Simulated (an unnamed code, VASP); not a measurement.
## Two plane-wave programs on Ge

File INCAR:

```
SYSTEM = Ge
PREC = Accurate
ENCUT = 520
EDIFF = 1E-6
ISMEAR = 0
SIGMA = 0.15
LREAL = .FALSE.
LASPH = .TRUE.
NELM = 100
ALGO = Normal
ISIF = 2
LWAVE = .FALSE.
LCHARG = .TRUE.
GGA = PS
LELF = .TRUE.
LVHAR = .TRUE.
NBANDS = 21
```

File KPOINTS:

```
regular mesh
0
G
  20 20 20
  0 0 0
```

File POSCAR:

```
Ge
1.0
   -2.5423085975      2.5423085975      1.3974126432
    2.5423085975     -2.5423085975      1.3974126432
    2.6066708405      2.6066708405     -1.3974126432
Ge
2
Direct
    0.2500000000      0.7500000000      0.5000000000
    0.5000000000      0.5000000000      0.0000000000
```

Input for the unnamed code:

```yaml
crystal:
  lattice:
    - [-2.5423085975, 2.5423085975, 1.3974126432]
    - [2.5423085975, -2.5423085975, 1.3974126432]
    - [2.6066708405, 2.6066708405, -1.3974126432]
  atoms:
    - { symbol: Ge, position: [0.25, 0.75, 0.5] }
    - { symbol: Ge, position: [0.5, 0.5, 0.0] }
basis:
  ecutwfc: 420
kpoints:
  mp_grid: { grid: [20, 20, 20] }
hamiltonian:
  xc: pbesol
scf:
  occupations: { method: gaussian, width: 0.15 }
output:
  forces: true
  stress: true
  eigenvalues: true
```

Change from the starting cell: strain +0.0250 x Voigt [0, 0, 0, 0, 0, 1], atoms carried along.

Alike in both runs: task single point; functional PBEsol; k mesh 20 × 20 × 20; occupations gaussian, width 0.15 eV; no spin polarisation.

|  | VASP | unnamed code |
| --- | --- | --- |
| version | VASP 6.6.1 | unnamed code |
| potentials or method | VASP PAW PBE potentials, release 64 (Ge_d) | scalar-relativistic, plane waves, PAW |
| plane-wave cutoff (eV) | 520 | 420 |
| valence electrons in the cell | 28 | 28 |

|  | VASP | unnamed code | unnamed code less VASP |
| --- | --- | --- | --- |
| gap on the k mesh at the Fermi level (eV) | none | none | - |
| pressure (GPa) | -0.8 | -0.7 | +0.07 |
| traceless stress, the component that is largest in VASP (GPa) | -1.33 | -1.32 | +0.006 |

VASP's potentials were made for PBE, not for PBEsol. A gap of «none» marks a metal or a gap that the smearing closes. With one functional, cell and mesh, what is left measures potentials, basis and numerics.

Cost of the runs:

|  | unnamed code | VASP |
| --- | --- | --- |
| wall time | 75 s | not given |
| run on | 1 thread | 1 core |
| processor | Intel Xeon at 2.5 GHz (Skylake/Cascade Lake) | AMD EPYC 7R43 (Zen 3) |
| launch command | `dft run input.yaml --threads 1 --pin off --max-ram 2560MiB --backend cpu --events-out ev --progress --plain --runs-dir out` | `mpirun -np 1 vasp_std > vasp.out` |

Each time is that of a single run on a host shared with other jobs, which can slow it. A run may also have computed things that aren't shown. The unnamed code was a development build. These times show the scale of the cost.
